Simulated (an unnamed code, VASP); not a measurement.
## ZrS: VASP beside the unnamed code

INCAR

```
SYSTEM = ZrS
  PREC = Accurate
  ENCUT = 520
  EDIFF = 1E-7
  ISMEAR = 0
  SIGMA = 0.15
  LREAL = .FALSE.
  LASPH = .TRUE.
  NELM = 80
  ALGO = Normal
  ISIF = 2
  LWAVE = .FALSE.
  LCHARG = .FALSE.
  GGA = PS
  NBANDS = 16
```

KPOINTS

```
Automatic mesh
0
G
  20 20 20
  0 0 0
```

POSCAR

```
ZrS
1.0
    0.0000000000      2.5055830895      2.5055830895
    2.5055830895      0.0000000000      2.5055830895
    2.5055830895      2.5055830895      0.0000000000
Zr S
1 1
Direct
    0.0000000000      0.0000000000      0.0000000000
    0.5000000000      0.5000000000      0.5000000000
```

Input for the unnamed code:

```yaml
crystal:
  lattice:
    - [0.0, 2.5055830895, 2.5055830895]
    - [2.5055830895, 0.0, 2.5055830895]
    - [2.5055830895, 2.5055830895, 0.0]
  atoms:
    - { symbol: Zr, position: [0.0, 0.0, 0.0] }
    - { symbol: S, position: [0.5, 0.5, 0.5] }
basis:
  ecutwfc: 420
kpoints:
  mp_grid: { grid: [20, 20, 20] }
hamiltonian:
  xc: pbesol
scf:
  occupations: { method: gaussian, width: 0.15 }
output:
  forces: true
  stress: true
  eigenvalues: true
```

Change from the starting cell: strain -0.030 along x and y, -0.030 along z, atoms carried along.

Alike in both runs: task single point; functional PBEsol; k mesh 20 × 20 × 20; occupations gaussian, width 0.15 eV; no spin polarisation.

|  | VASP | unnamed code |
| --- | --- | --- |
| version | VASP 6.6.1 | unnamed code |
| potentials or method | VASP PAW PBE potentials, release 64 (Zr_sv, S) | scalar-relativistic, plane waves, PAW |
| plane-wave cutoff (eV) | 520 | 420 |
| valence electrons in the cell | 18 | 18 |

|  | VASP | unnamed code | unnamed code less VASP |
| --- | --- | --- | --- |
| gap on the k mesh at the Fermi level (eV) | none | none | - |
| pressure (GPa) | 16.8 | 16.5 | -0.28 |

VASP's potentials were made for PBE, not for PBEsol. A gap of «none» marks a metal or a gap that the smearing closes.

Cost of the runs:

|  | VASP | unnamed code |
| --- | --- | --- |
| wall time | not given | 6.2 s |
| run on | 1 core | 2 threads |
| processor | Intel Xeon Platinum 8259CL (Skylake/Cascade Lake) | Intel Xeon at 2.7 GHz |
| launch command | `mpirun -np 1 vasp_std > vasp.out` | `dft run input.yaml --threads 2 --pin off --max-ram 5120MiB --backend cpu --events-out ev --progress --plain --runs-dir out` |

Each run was timed once on a shared host, so it is rough. A run may also have computed things that aren't shown. The unnamed code was a development build.
